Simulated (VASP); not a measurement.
# CoO (R-3m) in VASP: settings compared

Aim: see how the results for CoO move with the level of theory and the settings. Levels: PBE+D4, RPBE+D4. Tasks: single point.

Everything below comes from runs of VASP 6.6.1. Logs are shortened: lines on timing, memory, paths and dates and some standing lists are left out, and cuts for length are marked.

## 1. The cell of the first run

It takes space group R-3m (No. 166, trigonal). Conventional cell: a = 3.074 Å, b = 3.074 Å, c = 6.837 Å, α = 90.00°, β = 90.00°, γ = 120.00°. Within 2.9 Å of Co (site symmetry -3m) lie 6 O at 2.11 Å and 6 Co at 2.89 Å. O (site symmetry -3m) has 6 Co at 2.11 Å and 6 O at 2.89 Å within 2.9 Å.

## 2. Single point, PBE+D4, collinear spin, ferromagnetic start

Contents of INCAR:

```
PREC = Accurate
ENCUT = 700
EDIFF = 1E-6
ISMEAR = -1
SIGMA = 0.05
LREAL = F
LASPH = T
NELM = 200
ALGO = Normal
ISIF = 2
LWAVE = F
LCHARG = F
ISPIN = 2
MAGMOM = 2 0
LORBIT = 11
LMAXMIX = 4
GGA = PE
IVDW = 13
NBANDS = 22
GGA_COMPAT = F
```

Contents of KPOINTS:

```
regular mesh
0
Gamma
  11 11 11
```

Contents of POSCAR:

```
CoO
1.0
    1.5368423733      0.8872963579      2.2791150449
   -1.5368423733      0.8872963579      2.2791150449
    0.0000000000     -1.7745927158      2.2791150449
Co O
1 1
Direct
    0.0000000000      0.0000000000      0.0000000000
    0.5000000000      0.5000000000      0.5000000000
```

Potentials or basis: VASP PAW PBE potentials, release 64 (Co_sv, O).

Run with:

```console
> cat potpaw_PBE.64/Co_sv/POTCAR potpaw_PBE.64/O/POTCAR > POTCAR
> mpirun -np 1 vasp_std > vasp.out
```

OUTCAR:

```text
PREC = Accurate
   ENCUT = 700
   EDIFF = 1E-6
   ISMEAR = -1
   LREAL = F
   LASPH = T
   NELM = 200
   ISIF = 2
   ISPIN = 2
   LORBIT = 11
   GGA = PE
   IVDW = 13

 ion  position               nearest neighbor table
   1  0.000  0.000  0.000-   2 2.11   2 2.11   2 2.11   2 2.11   2 2.11   2 2.11
   2  0.500  0.500  0.500-   1 2.11   1 2.11   1 2.11   1 2.11   1 2.11   1 2.11

  LATTYP: Found a trigonal (rhomboedric) cell.
 ALAT       =     2.8885194642
 COS(alpha) =     0.4338414746

  Lattice vectors:

 A1 = (   1.5368423733,   0.8872963579,   2.2791150449)
 A2 = (  -1.5368423733,   0.8872963579,   2.2791150449)
 A3 = (   0.0000000000,  -1.7745927158,   2.2791150449)

Analysis of symmetry for initial positions (statically):
=====================================================================
 Subroutine PRICEL returns:
 Original cell was already a primitive cell.

 Routine SETGRP: Setting up the symmetry group for a
 trigonal (rhombohedral) supercell.

 Subroutine GETGRP returns: Found 12 space group operations
 (whereof 12 operations were pure point group operations)
 out of a pool of 12 trial point group operations.

The static configuration has the point symmetry D_3d.

Analysis of symmetry for dynamics (positions and initial velocities):
=====================================================================
 Subroutine PRICEL returns:
 Original cell was already a primitive cell.

 Routine SETGRP: Setting up the symmetry group for a
 trigonal (rhombohedral) supercell.

 Subroutine GETGRP returns: Found 12 space group operations
 (whereof 12 operations were pure point group operations)
 out of a pool of 12 trial point group operations.

The dynamic configuration has the point symmetry D_3d.

Analysis of structural, dynamic, and magnetic symmetry:
=====================================================================
 Subroutine PRICEL returns:
 Original cell was already a primitive cell.

 Routine SETGRP: Setting up the symmetry group for a
 trigonal (rhombohedral) supercell.

 Subroutine GETGRP returns: Found 12 space group operations
 (whereof 12 operations were pure point group operations)
 out of a pool of 12 trial point group operations.

The overall configuration has the point symmetry D_3d.

 Subroutine INISYM returns: Found 12 space group operations
 (whereof 12 operations are pure point group operations),
 and found     1 'primitive' translations

----------------------------------------------------------------------------------------
[... 115 lines left out ...]
  Fermi-wavevector in a.u.,A,eV,Ry     =   1.755681  3.317756 41.938811  3.082416
  Thomas-Fermi vector in A             =   2.825379
   LORBIT       =     11    0 simple, 1 ext, 2 COOP (PROOUT), +10 PAW based schemes
   GGA     = PE    functional components
   LHFCALC =     F    Hartree Fock is set to
   AEXX    =    0.0000 exact exchange contribution
   IVDW    =    13    specifies the selected vdW correction
   LEPSILON=     F    determine dielectric tensor
   LRPA    =     F    only Hartree local field effects (RPA)
 spin polarized calculation
  energy-cutoff  :      700.00
  volume of cell :       18.65
 maximum number of plane-waves:       799
 NGX is ok and might be reduce to    28

 number of electron      23.0000010 magnetization       2.8285366

 Free energy of the ion-electron system (eV)
  ---------------------------------------------------
  ext. energy  EPLUGINS =         0.00000000
  ---------------------------------------------------
  free energy    TOTEN  =       -13.15061935 eV

  energy without entropy =      -13.12379184  energy(sigma->0) =      -13.13720560

 E-fermi :   9.4157     XC(G=0): -12.9136

 val. band max:        9.4153936504   @ k =   0.3636   0.2727   0.1818
 cond. band min:       9.4163131469   @ k =   0.3636   0.1818   0.1818
 fundamental gap:      0.0009194964
 Fermi energy:         9.4157352435

 spin component 1

 k-point     1 :       0.0000    0.0000    0.0000
  band No.  band energies     occupation
      1     -87.4534      1.00000
      2     -50.7428      1.00000
      3     -50.7428      1.00000
      4     -50.6177      1.00000
      5     -11.0944      1.00000
      6       5.9796      1.00000
[... 589 lines left out ...]
     21      36.2344      0.00000
     22      38.9964      0.00000

 [... further k-points ...]

 spin component 2

 k-point     1 :       0.0000    0.0000    0.0000
  band No.  band energies     occupation
      1     -84.4659      1.00000
      2     -47.7946      1.00000
      3     -47.7946      1.00000
      4     -47.7652      1.00000
      5     -10.6265      1.00000
      6       6.4798      1.00000
[... 589 lines left out ...]
     21      36.7008      0.00000
     22      39.5934      0.00000

 [... further k-points ...]

------------------------ aborting loop because EDIFF is reached ----------------------------------------

  DFT-D4 for vdW energy calculation

  Edisp (eV):   -0.56391

  FORCE on cell =-STRESS in cart. coord.  units (eV):
  Direction    XX          YY          ZZ          XY          YZ          ZX
  --------------------------------------------------------------------------------------
  -------------------------------------------------------------------------------------
  Total      -0.11534    -0.11534    -0.12847     0.00000    -0.00000     0.00000
  in kB      -9.91035    -9.91035   -11.03787     0.00000    -0.00000     0.00000
  external pressure =      -10.29 kB  Pullay stress =        0.00 kB

 VOLUME and BASIS-vectors are now :
 -----------------------------------------------------------------------------
  energy-cutoff  :      700.00
  volume of cell :       18.65
      direct lattice vectors                 reciprocal lattice vectors
     1.536842373  0.887296358  2.279115045     0.325342409  0.187836527  0.146255598
    -1.536842373  0.887296358  2.279115045    -0.325342409  0.187836527  0.146255598
     0.000000000 -1.774592716  2.279115045     0.000000000 -0.375673055  0.146255598

 POSITION                                       TOTAL-FORCE (eV/Angst)
 -----------------------------------------------------------------------------------
      0.00000      0.00000      0.00000         0.000000     -0.000000     -0.000000
      0.00000      0.00000      3.41867        -0.000000      0.000000      0.000000
 -----------------------------------------------------------------------------------
    total drift:                                0.000000      0.000000      0.000000

  FREE ENERGIE OF THE ION-ELECTRON SYSTEM (eV)
  ---------------------------------------------------
  free  energy   TOTEN  =       -13.7145247783 eV

  energy  without entropy=      -13.6876972668  energy(sigma->0) =      -13.70111102

 total charge

# of ion       s       p       d       tot
------------------------------------------
    1        2.146   6.068   6.681  14.894
    2        1.553   3.441   0.000   4.993
--------------------------------------------------
tot          3.699   9.508   6.681  19.888

 magnetization (x)

# of ion       s       p       d       tot
------------------------------------------
    1        0.013   0.011   2.429   2.453
    2        0.029   0.247   0.000   0.277
--------------------------------------------------
tot          0.043   0.258   2.429   2.730
```

Wall time 6.1 min (1 thread of Intel Xeon Platinum 8375C at 2.90GHz (Ice Lake), shared host); peak memory 0.27 GiB.

What came out:

```yaml
Free_energy: -13.7145 eV
Pressure: -1.0 GPa
Net_moment: 2.83 μB per cell
Site_moments: Co +2.45; O +0.28 μB
Valence_electrons_inside_the_program's_atomic_spheres: Co 14.89; O 4.99
Dispersion_energy_per_atom: -0.282 eV
```

Levels at points of the mesh, in eV from the Fermi level:
Spin up:
```
           k point  band 11  band 12  band 13  band 14  band 15  band 16
(0.00, 0.00, 0.00)    -3.15    -2.88    -2.79     1.16    16.79    17.51
```
Spin down:
| k point | band 8 | band 9 | band 10 | band 11 | band 12 | band 13 |
| --- | --- | --- | --- | --- | --- | --- |
| (0.00, 0.00, 0.00) | -2.32 | -1.34 | -1.34 | -0.99 | 0.06 | 0.06 |

Caveat: a cell with one magnetic atom can't hold antiferromagnetic order, which such compounds often take; semilocal functionals often make such compounds metallic where correlation or magnetic order opens a gap, which also shifts bond lengths. With open d or f shells a metallic result of PBE can be an artefact of self-interaction; +U or a hybrid may open a gap.

## 3. Single point, RPBE+D4, collinear spin, ferromagnetic start

This run uses another cell than the first one, of 9.47 Å³/atom.

INCAR, as its differences from that of step 2:

```diff
@@ -1,3 +1,3 @@
 PREC = Accurate
-ENCUT = 700
+ENCUT = 1340
 EDIFF = 1E-6
@@ -16,3 +16,3 @@
 LMAXMIX = 4
-GGA = PE
+GGA = RP
 IVDW = 13
```

KPOINTS is that of step 2.

Contents of POSCAR:

```
CoO
1.0
    1.5443468065      0.8916290445      2.2912428443
   -1.5443468065      0.8916290445      2.2912428443
    0.0000000000     -1.7832580889      2.2912428443
Co O
1 1
Direct
    0.0000000000      0.0000000000      0.0000000000
    0.5000000000      0.5000000000      0.5000000000
```

Potentials or basis: VASP PAW PBE potentials, release 64 (Co_sv, O_h).

Run with:

```console
> cat potpaw_PBE.64/Co_sv/POTCAR potpaw_PBE.64/O_h/POTCAR > POTCAR
> mpirun -np 1 vasp_std > vasp.out
```

Run time: 5.9 min. Hardware: 1 thread of Intel Xeon Platinum 8488C (Sapphire Rapids), shared host; peak memory 0.5 GiB.

Results (log left out):

- Free energy: -13.4927 eV
- Pressure: -0.6 GPa
- Net moment: 2.90 μB per cell
- Site moments: Co +2.51; O +0.23 μB
- Valence electrons inside the program's atomic spheres: Co 14.88; O 3.35
- Dispersion energy per atom: -0.600 eV

Levels at points of the mesh, in eV from the Fermi level:
Spin up:
```csv
k point,band 9,band 10,band 11,band 12,band 13,band 14,band 15,band 16,band 17,band 18
"(0.00, 0.00, 0.00)",-3.36,-3.20,-3.20,-2.82,-2.81,1.11,16.81,17.43,17.43,20.22
```
Spin down:
```csv
k point,band 6,band 7,band 8,band 9,band 10,band 11,band 12,band 13,band 14,band 15
"(0.00, 0.00, 0.00)",-2.83,-2.83,-2.22,-1.27,-1.27,-0.97,0.18,0.18,1.67,16.66
```

Caveat: the PAW data sets were made with another functional, which shifts forces and pressure a little; a cell with one magnetic atom can't hold antiferromagnetic order, which such compounds often take; semilocal functionals often make such compounds metallic where correlation or magnetic order opens a gap, which also shifts bond lengths. With open d or f shells a metallic result of RPBE can be an artefact of self-interaction; +U or a hybrid may open a gap.
